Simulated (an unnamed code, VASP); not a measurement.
# One calculation of NaH, two programs

Contents of POSCAR:

```
NaH
1.0
    0.0000000000      2.3975116427      2.3975116427
    2.3975116427      0.0000000000      2.3975116427
    2.3975116427      2.3975116427      0.0000000000
Na H
1 1
Direct
    0.0000000000      0.0000000000      0.0000000000
    0.5000000000      0.5000000000      0.5000000000
```

INCAR.step1

```
SYSTEM = NaH
  ALGO = Normal
  EDIFF = 1E-5
  ENCUT = 520
  GGA = PE
  ISIF = 2
  ISMEAR = 0
  LASPH = .True.
  LCHARG = .False.
  LREAL = .False.
  LWAVE = .True.
  NBANDS = 11
  NELM = 100
  PREC = Accurate
  SIGMA = 0.01
```

The input INCAR.step2:

```
SYSTEM = NaH
  AEXX = 0.35
  ALGO = Normal
  EDIFF = 1E-6
  ENCUT = 520
  GGA = PE
  HFSCREEN = 0.1
  ISIF = 2
  ISMEAR = 0
  ISTART = 1
  LASPH = .True.
  LCHARG = .False.
  LHFCALC = .True.
  LREAL = .False.
  LWAVE = .False.
  NBANDS = 11
  NELM = 100
  PREC = Accurate
  PRECFOCK = Normal
  SIGMA = 0.01
```

KPOINTS

```
k-points
0
Gamma
  4 4 4
  0 0 0
```

Input for the unnamed code:

```yaml
crystal:
  lattice:
    - [0.0, 2.3975116427, 2.3975116427]
    - [2.3975116427, 0.0, 2.3975116427]
    - [2.3975116427, 2.3975116427, 0.0]
  atoms:
    - { symbol: Na, position: [0.0, 0.0, 0.0] }
    - { symbol: H, position: [0.5, 0.5, 0.5] }
kpoints:
  mp_grid: { grid: [4, 4, 4] }
hamiltonian:
  xc: { exchange: pbe, correlation: pbe, exx: { coeff: 0.35, omega: 0.1 } }
scf:
  occupations: { method: fixed }
  n_extra_bands: 4
output:
  forces: true
  stress: true
  eigenvalues: true
```

Alike in both runs: task single point; functional PBE-based screened hybrid with a share of 0.35 of exact exchange and HFSCREEN = 0.1; k mesh 4 × 4 × 4; no spin polarisation.

```csv
,VASP,unnamed code
version,VASP 6.6.1,unnamed code
potentials or method,"VASP PAW PBE potentials, release 64 (Na_pv, H)",plane waves
plane-wave cutoff (eV),520,420
occupations,"gaussian, width 0.01 eV",fixed
valence electrons in the cell,8,10
```

```tsv
	VASP	unnamed code	unnamed code less VASP
gap on the k mesh at the Fermi level (eV)	5.78	5.75	-0.030
pressure (GPa)	-0.1	0.0	+0.08
```

VASP's potentials were made for PBE, not for PBE-based screened hybrid. VASP's potentials hold 8 valence electrons a cell and the unnamed code's 10, so a difference there can come from the potentials and not from the codes. The unnamed code's warnings: stress exchange threshold loose, stress scf threshold loose.

The k mesh is coarse, so the values compare programs but aren't converged.

Run times:

- unnamed code: 2.2 s of wall time on 4 threads (processor not recorded), started by `dft run input.yaml --threads 4 --pin off --max-ram 3686MiB --backend cpu --events-out ev --progress --plain --runs-dir out`.

Each time is that of a single run on a host shared with other jobs, which can slow it. A time includes anything else that the run computed. The unnamed code was a development build.
